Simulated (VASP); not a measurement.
# SnO (Pmn2_1) in VASP: notebook

Runs on SnO. Level: PBEsol. Tasks: single point.

Program: VASP 6.6.1. These are calculated values, not measurements. Logs are shortened: lines on timing, memory, paths and dates and some standing lists are left out, and cuts for length are marked.

### Step 1. The cell of the first run

It takes space group Pmn2_1 (No. 31, orthorhombic). Conventional cell: a = 3.361 Å, b = 5.783 Å, c = 3.790 Å, α = 90.00°, β = 90.00°, γ = 90.00°. Sn (site symmetry m) has 3 O at 2.15 Å within 2.8 Å. O (site symmetry m) has 3 Sn at 2.15 Å and 4 O at 2.86 Å within 2.9 Å.

### Step 2. Single point, PBEsol

INCAR reads:

```
ALGO     = Normal         # electronic algorithm
EDIFF    = 1E-6           # SCF threshold, eV
ENCUT    = 520            # plane-wave cutoff, eV
GGA      = PS             # functional
ISIF     = 2              # what is computed and relaxed
ISMEAR   = 0              # smearing method
LASPH    = True           # aspherical terms in the spheres
LCHARG   = True           # write CHGCAR
LELF     = True           # ELF
LREAL    = False          # projectors in reciprocal space
LVHAR    = True         
LWAVE    = False          # write WAVECAR
NBANDS   = 28             # bands
NELM     = 100            # most SCF steps
PREC     = Accurate       # precision mode
SIGMA    = 0.05           # smearing width, eV
```

KPOINTS reads:

```
k-points
0
Gamma
  10 6 8
```

POSCAR reads:

```
SnO
1.0
    3.3610310889      0.0000000000      0.0000000000
    0.0000000000      5.7831453836      0.0000000000
    0.0000000000      0.0000000000      3.7896155116
Sn O
2 2
Direct
    0.0000000000      0.2337892808      0.5261742991
    0.5000000000      0.7662107192      0.0261742991
    0.0000000000      0.8853564082      0.7238267009
    0.5000000000      0.1146435918      0.2238267009
```

Potentials or basis: VASP PAW PBE potentials, release 64 (Sn_d, O).

On the command line:

```console
$ cat potpaw_PBE.64/Sn_d/POTCAR potpaw_PBE.64/O/POTCAR > POTCAR
$ mpirun -np 1 vasp_std > vasp.out
```

OUTCAR:

```text
EDIFF = 1E-6
   ENCUT = 520
   GGA = PS
   ISIF = 2
   ISMEAR = 0
   LASPH = True
   LREAL = False
   NELM = 100
   PREC = Accurate

 ion  position               nearest neighbor table
   1  0.000  0.234  0.526-   4 2.15   4 2.15   3 2.15   2 3.70   2 3.70   2 3.70   2 3.70
   2  0.500  0.766  0.026-   3 2.15   3 2.15   4 2.15   1 3.70   1 3.70   1 3.70   1 3.70
   3  0.000  0.885  0.724-   2 2.15   2 2.15   1 2.15
   4  0.500  0.115  0.224-   1 2.15   1 2.15   2 2.15

  LATTYP: Found a simple orthorhombic cell.
 ALAT       =     3.3610310889
 B/A-ratio  =     1.1275157567
 C/A-ratio  =     1.7206462037

  Lattice vectors:

 A1 = (  -3.3610310889,   0.0000000000,   0.0000000000)
 A2 = (   0.0000000000,   0.0000000000,   3.7896155116)
 A3 = (   0.0000000000,   5.7831453836,   0.0000000000)

Analysis of symmetry for initial positions (statically):
=====================================================================
 Subroutine PRICEL returns:
 Original cell was already a primitive cell.

 Routine SETGRP: Setting up the symmetry group for a
 simple orthorhombic supercell.

 Subroutine GETGRP returns: Found  4 space group operations
 (whereof  2 operations were pure point group operations)
 out of a pool of  8 trial point group operations.

The static configuration has the point symmetry C_1h.
 The point group associated with its full space group is C_2v.

Analysis of symmetry for dynamics (positions and initial velocities):
=====================================================================
 Subroutine PRICEL returns:
 Original cell was already a primitive cell.

 Routine SETGRP: Setting up the symmetry group for a
 simple orthorhombic supercell.

 Subroutine GETGRP returns: Found  4 space group operations
 (whereof  2 operations were pure point group operations)
 out of a pool of  8 trial point group operations.

The dynamic configuration has the point symmetry C_1h.
 The point group associated with its full space group is C_2v.

 Subroutine INISYM returns: Found  4 space group operations
 (whereof  2 operations are pure point group operations),
 and found     1 'primitive' translations

----------------------------------------------------------------------------------------

                                     Primitive cell

  volume of cell :      73.6600

  direct lattice vectors                    reciprocal lattice vectors
     3.361031089  0.000000000  0.000000000     0.297527745  0.000000000  0.000000000
     0.000000000  5.783145384  0.000000000     0.000000000  0.172916282  0.000000000
     0.000000000  0.000000000  3.789615512     0.000000000  0.000000000  0.263879013

  length of vectors
     3.361031089  5.783145384  3.789615512     0.297527745  0.172916282  0.263879013

  position of ions in fractional coordinates (direct lattice)
     0.000000000  0.233789281  0.526174299
     0.500000000  0.766210719  0.026174299
     0.000000000  0.885356408  0.723826701
     0.500000000  0.114643592  0.223826701

  ion indices of the primitive-cell ions
   primitive index   ion index
                 1           1
                 2           2
                 3           3
                 4           4

----------------------------------------------------------------------------------------

 KPOINTS: k-points

Automatic generation of k-mesh.
 Grid dimensions read from file:
 generate k-points for:   10    6    8

 Generating k-lattice:

  Cartesian coordinates                     Fractional coordinates (reciprocal lattice)
     0.029752774  0.000000000  0.000000000     0.100000000  0.000000000  0.000000000
     0.000000000  0.028819380  0.000000000     0.000000000  0.166666667  0.000000000
     0.000000000  0.000000000  0.032984877     0.000000000  0.000000000  0.125000000

  Length of vectors
     0.029752774  0.028819380  0.032984877

  Shift w.r.t. Gamma in fractional coordinates (k-lattice)
     0.000000000  0.000000000  0.000000000

 Subroutine IBZKPT returns following result:
 ===========================================

 Found    120 irreducible k-points:

 Following reciprocal coordinates:
            Coordinates               Weight
  0.000000  0.000000  0.000000      1.000000
  0.100000  0.000000  0.000000      2.000000
  0.200000  0.000000  0.000000      2.000000
  0.300000  0.000000  0.000000      2.000000
  0.400000  0.000000  0.000000      2.000000
  0.500000  0.000000  0.000000      1.000000
[... 16 lines left out ...]
  0.400000  0.500000  0.000000      2.000000
  0.500000  0.500000  0.000000      1.000000
 [... further k-points ...]
   k-points           NKPTS =    120   k-points in BZ     NKDIM =    120   number of bands    NBANDS=     28
   number of dos      NEDOS =    301   number of ions     NIONS =      4
   total plane-waves  NPLWV =  37632
   dimension x,y,z NGX =    28 NGY =   48 NGZ =   28
   dimension x,y,z NGXF=    56 NGYF=   96 NGZF=   56
   ions per type =               2   2
   NGX,Y,Z   is equivalent  to a cutoff of  13.85, 13.80, 12.28 a.u.
   NGXF,Y,Z  is equivalent  to a cutoff of  27.70, 27.60, 24.57 a.u.
 SYSTEM =  unknown system
   PREC   = accura    normal or accurate (medium, high low for compatibility)
   ISTART =      0    job   : 0-new  1-cont  2-samecut
   ICHARG =      2    charge: 1-file 2-atom 10-const
   ISPIN  =      1    spin polarized calculation?
   LNONCOLLINEAR =      F non collinear calculations
   LSORBIT =      F    spin-orbit coupling
   LASPH  =      T    aspherical Exc in radial PAW
   ENCUT  =  520.0 eV  38.22 Ry    6.18 a.u.   6.25 10.75  7.05*2*pi/ulx,y,z
   NELM   =    100;   NELMIN=  2; NELMDL= -5     # of ELM steps
   EDIFF  = 0.1E-05   stopping-criterion for ELM
   LREAL  =      F    real-space projection
   EDIFFG = 0.1E-04   stopping-criterion for IOM
   NSW    =      0    number of steps for IOM
   IBRION =     -1    ionic relax: 0-MD 1-quasi-New 2-CG
   NFREE  =      0    steps in history (QN), initial steepest desc. (CG)
   ISIF   =      2    stress and relaxation
   ISYM   =      2    0-nonsym 1-usesym 2-fastsym
   POTIM  = 0.5000    time-step for ionic-motion
   TEBEG  =    0.0;   TEEND  =   0.0 temperature during run
   PSTRESS=    0.0 pullay stress
   NELECT =      40.0000    total number of electrons
   NUPDOWN=      -1.0000    fix difference up-down
   EMIN   =  10.00;   EMAX   =-10.00  energy-range for DOS
   EFERMI =   0.00;   METHOD = LEGACY
   ISMEAR =     0;   SIGMA  =   0.05  broadening in eV -4-tet -1-fermi 0-gaus
   EFERMI_NEDOS =   21; number of points for ismear=-14 and -15
   IALGO  =     38    algorithm
   IMIX   =      4    mixing-type and parameters
     AMIX     =   0.40;   BMIX     =  1.00
     AMIX_MAG =   1.60;   BMIX_MAG =  1.00
  volume/ion in A,a.u.               =      18.42       124.27
  Fermi-wavevector in a.u.,A,eV,Ry     =   1.335624  2.523963 24.271319  1.783892
  Thomas-Fermi vector in A             =   2.464314
   LORBIT       =      0    0 simple, 1 ext, 2 COOP (PROOUT), +10 PAW based schemes
   GGA     = PS    functional components
   LHFCALC =     F    Hartree Fock is set to
   AEXX    =    0.0000 exact exchange contribution
   IVDW    =     0    specifies the selected vdW correction
   LEPSILON=     F    determine dielectric tensor
   LRPA    =     F    only Hartree local field effects (RPA)
 non-spin polarized calculation
 Gauss-broadening in eV      SIGMA  =   0.05
  energy-cutoff  :      520.00
  volume of cell :       73.66
 maximum number of plane-waves:      2012
 NGX is ok and might be reduce to    28

 number of electron      40.0000005 magnetization

 Free energy of the ion-electron system (eV)
  ---------------------------------------------------
  ext. energy  EPLUGINS =         0.00000000
  ---------------------------------------------------
  free energy    TOTEN  =       -23.82795567 eV

  energy without entropy =      -23.82795567  energy(sigma->0) =      -23.82795567

 E-fermi :   5.9702     XC(G=0): -10.2506

 val. band max:        5.6902934929   @ k =   0.0000   0.0000   0.0000
 cond. band min:       6.9592833943   @ k =   0.4000   0.5000   0.0000
 fundamental gap:      1.2689899014
 Fermi energy:         5.9702019001

 k-point     1 :       0.0000    0.0000    0.0000
  band No.  band energies     occupation
      1     -15.5351      2.00000
      2     -15.2034      2.00000
      3     -15.1270      2.00000
      4     -15.0749      2.00000
      5     -15.0490      2.00000
      6     -15.0376      2.00000
[... 20 lines left out ...]
     27      14.7256      0.00000
     28      15.4331      0.00000

 k-point     2 :       0.1000    0.0000    0.0000
  band No.  band energies     occupation
      1     -15.5303      2.00000
      2     -15.1983      2.00000
      3     -15.1215      2.00000
      4     -15.1000      2.00000
      5     -15.0542      2.00000
      6     -15.0364      2.00000
[... 20 lines left out ...]
     27      14.7481      0.00000
     28      15.7058      0.00000

 k-point     3 :       0.2000    0.0000    0.0000
  band No.  band energies     occupation
      1     -15.5222      2.00000
      2     -15.2434      2.00000
      3     -15.1083      2.00000
      4     -15.1056      2.00000
      5     -15.0639      2.00000
      6     -15.0380      2.00000
[... 20 lines left out ...]
     27      14.7184      0.00000
     28      15.7901      0.00000

 k-point     4 :       0.3000    0.0000    0.0000
  band No.  band energies     occupation
      1     -15.5194      2.00000
      2     -15.3457      2.00000
      3     -15.0834      2.00000
      4     -15.0737      2.00000
      5     -15.0688      2.00000
      6     -15.0445      2.00000
[... 20 lines left out ...]
     27      14.6659      0.00000
     28      15.8704      0.00000

 k-point     5 :       0.4000    0.0000    0.0000
  band No.  band energies     occupation
      1     -15.5151      2.00000
      2     -15.4353      2.00000
      3     -15.0679      2.00000
      4     -15.0628      2.00000
      5     -15.0544      2.00000
      6     -15.0517      2.00000
[... 20 lines left out ...]
     27      15.1288      0.00000
     28      16.0078      0.00000

 k-point     6 :       0.5000    0.0000    0.0000
  band No.  band energies     occupation
      1     -15.4916      2.00000
      2     -15.4916      2.00000
      3     -15.0629      2.00000
      4     -15.0629      2.00000
      5     -15.0510      2.00000
      6     -15.0510      2.00000
[... 463 lines left out ...]
      5     -15.0607      2.00000
      6     -15.0422      2.00000
[... 20 lines left out ...]
     27      14.8778      0.00000
     28      16.3857      0.00000

 k-point    22 :       0.3000    0.5000    0.0000
  band No.  band energies     occupation
      1     -15.5207      2.00000
      2     -15.3474      2.00000
      3     -15.0797      2.00000
      4     -15.0788      2.00000
      5     -15.0635      2.00000
      6     -15.0484      2.00000
[... 20 lines left out ...]
     27      15.0377      0.00000
     28      15.3892      0.00000

 k-point    23 :       0.4000    0.5000    0.0000
  band No.  band energies     occupation
      1     -15.5194      2.00000
      2     -15.4392      2.00000
      3     -15.0647      2.00000
      4     -15.0609      2.00000
      5     -15.0576      2.00000
      6     -15.0542      2.00000
[... 20 lines left out ...]
     27      14.3574      0.00000
     28      15.4433      0.00000

 k-point    24 :       0.5000    0.5000    0.0000
  band No.  band energies     occupation
      1     -15.4965      2.00000
      2     -15.4965      2.00000
      3     -15.0634      2.00000
      4     -15.0634      2.00000
      5     -15.0511      2.00000
      6     -15.0511      2.00000
[... 20 lines left out ...]
     27      14.9717      0.00000
     28      14.9717      0.00000

 [... further k-points ...]

------------------------ aborting loop because EDIFF is reached ----------------------------------------

  FORCE on cell =-STRESS in cart. coord.  units (eV):
  Direction    XX          YY          ZZ          XY          YZ          ZX
  --------------------------------------------------------------------------------------
  -------------------------------------------------------------------------------------
  Total       -0.3149156     -0.4371830      0.0705777      0.0000000      0.0000000      0.0000000
  in kB       -6.8497233     -9.5091574      1.5351343      0.0000000      0.0000000      0.0000000
  external PRESSURE =      -4.9412488 kB  Pullay stress =       0.0000000 kB

 VOLUME and BASIS-vectors are now :
 -----------------------------------------------------------------------------
  energy-cutoff  :      520.00
  volume of cell :       73.66
      direct lattice vectors                 reciprocal lattice vectors
     3.361031089  0.000000000  0.000000000     0.297527745  0.000000000  0.000000000
     0.000000000  5.783145384  0.000000000     0.000000000  0.172916282  0.000000000
     0.000000000  0.000000000  3.789615512     0.000000000  0.000000000  0.263879013

 POSITION                                       TOTAL-FORCE (eV/Angst)
 -----------------------------------------------------------------------------------
      0.00000      1.35204      1.99400         0.000000     -0.075705      0.088642
      1.68052      4.43111      0.09919         0.000000      0.075705      0.088642
      0.00000      5.12014      2.74302         0.000000      0.071147     -0.088642
      1.68052      0.66300      0.84822         0.000000     -0.071147     -0.088642
 -----------------------------------------------------------------------------------
    total drift:                                0.000000      0.000000     -0.000421

  FREE ENERGIE OF THE ION-ELECTRON SYSTEM (eV)
  ---------------------------------------------------
  free  energy   TOTEN  =       -23.8279556733 eV

  energy  without entropy=      -23.8279556733  energy(sigma->0) =      -23.82795567
```

Wall time 2.1 min (1 thread of AMD EPYC 9R45 (Zen 5), shared host); peak memory 0.3 GiB.

What came out:

- Free energy: -23.8280 eV
- Pressure: -0.5 GPa
- Largest force: 0.117 eV/Å
- Band gap on the k mesh: 1.27 eV (least direct gap 2.04 eV)

Forces on the atoms (eV/Å):
```
Sn   0.000 -0.076  0.089
Sn   0.000  0.076  0.089
O    0.000  0.071 -0.089
O    0.000 -0.071 -0.089
```

Stress tensor (GPa, compression positive):
```
-0.68  0.00  0.00
 0.00 -0.95  0.00
 0.00  0.00  0.15
```

Caveat: the PAW data sets were made with another functional, which shifts forces and pressure a little; spin-orbit coupling is left out, which moves the levels of the heavy elements.

### Step 3. Single point, PBEsol

INCAR reads:

```
SYSTEM = SnO
  PREC = Accurate
  ENCUT = 520
  EDIFF = 1E-6
  ISMEAR = 0
  SIGMA = 0.05
  LREAL = .FALSE.
  LASPH = .TRUE.
  NELM = 80
  ALGO = Normal
  ISIF = 2
  LWAVE = .FALSE.
  LCHARG = .FALSE.
  GGA = PS
  NBANDS = 28
```

KPOINTS reads:

```
Automatic mesh
0
G
  10 6 8
  0 0 0
```

POSCAR reads:

```
SnO
1.0
    3.2621193093      0.0000000000      0.0000000000
    0.0000000000      5.6129532056      0.0000000000
    0.0000000000      0.0000000000      4.0229119455
Sn O
2 2
Direct
    0.0000000000      0.2337892808      0.5261742991
    0.5000000000      0.7662107192      0.0261742991
    0.0000000000      0.8853564082      0.7238267009
    0.5000000000      0.1146435918      0.2238267009
```

Potentials or basis: VASP PAW PBE potentials, release 64 (Sn_d, O).

On the command line:

```console
$ cat potpaw_PBE.64/Sn_d/POTCAR potpaw_PBE.64/O/POTCAR > POTCAR
$ mpirun -np 1 vasp_std > vasp.out
```

Run time: 1.8 min. Hardware: 1 thread of AMD EPYC 9R45 (Zen 5), shared host; peak memory 0.29 GiB.

The run converged. Its results:

```yaml
Free_energy: -23.8201 eV
Pressure: 1.0 GPa
Largest_force: 0.252 eV/Å
Band_gap_on_the_k_mesh: 1.19 eV (least direct gap 1.65 eV)
```

Forces in eV/Å, atoms in the order of the input:
```
Sn   0.000  0.244 -0.062
Sn   0.000 -0.244 -0.062
O    0.000 -0.090  0.062
O    0.000  0.090  0.062
```

Stress tensor (GPa, compression positive):
```
1.40 0.00 0.00
0.00 1.67 0.00
0.00 0.00 0.01
```

Levels at points of the mesh, in eV from the valence-band top:
| k point | band 16 | band 17 | band 18 | band 19 | band 20 | band 21 | band 22 | band 23 | band 24 | band 25 |
| --- | --- | --- | --- | --- | --- | --- | --- | --- | --- | --- |
| (0.00, 0.00, 0.00) | -3.91 | -3.83 | -2.62 | -2.25 | -0.01 | 3.12 | 3.38 | 6.25 | 6.28 | 8.47 |
| (0.50, 0.00, 0.00) | -4.59 | -2.78 | -2.78 | -1.17 | -1.17 | 2.42 | 2.42 | 5.88 | 5.88 | 6.93 |
| (0.00, 0.50, 0.00) | -4.02 | -3.87 | -2.65 | -1.77 | -1.49 | 3.27 | 4.27 | 5.30 | 5.45 | 7.33 |
| (0.50, 0.50, 0.00) | -4.39 | -2.82 | -2.82 | -0.90 | -0.90 | 1.92 | 1.92 | 6.44 | 6.44 | 7.20 |
| (0.00, 0.00, 0.50) | -3.71 | -3.19 | -3.19 | -1.60 | -1.60 | 2.82 | 2.82 | 5.50 | 5.50 | 8.35 |
| (0.50, 0.00, 0.50) | -4.25 | -3.46 | -3.46 | -1.10 | -1.10 | 2.18 | 2.18 | 4.68 | 4.68 | 7.21 |
| (0.00, 0.50, 0.50) | -3.19 | -3.05 | -3.05 | -1.53 | -1.53 | 2.04 | 2.04 | 6.27 | 6.27 | 8.21 |
| (0.50, 0.50, 0.50) | -4.40 | -3.75 | -3.75 | -0.33 | -0.33 | 2.36 | 2.36 | 4.36 | 4.36 | 6.36 |

Caveat: the PAW data sets were made with another functional, which shifts forces and pressure a little; spin-orbit coupling is left out, which moves the levels of the heavy elements.

[end of part 1 of 2]
